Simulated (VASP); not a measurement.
Runs of VASP 6.6.1 on Lu. The structure is that of space group Im-3m (No. 229), or close to it. The cells are those of the table. This isn't the form of Lu at room conditions, which is hcp.

```csv
task,cell,cutoff (eV),gap on the mesh (eV),pressure (GPa)
relaxation of cell and atoms,"relaxed from a = 3.385 Å, angles 109.5°, 1 atom",600,none,0.0
single point,"a = 3.111 Å, angles 109.5°, 1 atom",520,none,15.3
single point,"a = 3.370 Å, angles 109.5°, 1 atom",520,none,0.2
single point,"a = 2.868 Å, angles 109.5°, 1 atom",520,none,(a)
single point,"a = 2.972 Å, angles 109.5°, 1 atom",520,none,31.1
```

Alike in all rows: level r2SCAN; potentials or basis VASP PAW PBE potentials, release 64 (Lu); no spin polarisation; k mesh 8 × 8 × 8; smearing methfessel-paxton 0.05 eV.

Task: Estimate the missing entries.

Result: (a) 46.6.

Caveats: the PAW data sets were made with another functional, which shifts forces and pressure a little; spin-orbit coupling is left out, which moves the levels of the heavy elements; the cell stands under pressure (at least some runs).

A k mesh can miss the band edges, and the runs leave out spin-orbit coupling on Lu.

A gap of «none» marks levels without a gap at the run's occupations.

Wall times: r2SCAN single point (4 runs), 19 to 81 s each; r2SCAN cell relaxation, 1.9 min. They ran on one MPI rank of various Intel Xeon processors. Launch command: `mpirun -np 1 vasp_std > vasp.out`. This isn't a like-for-like benchmark. The hosts were shared with other jobs, which can slow a run.
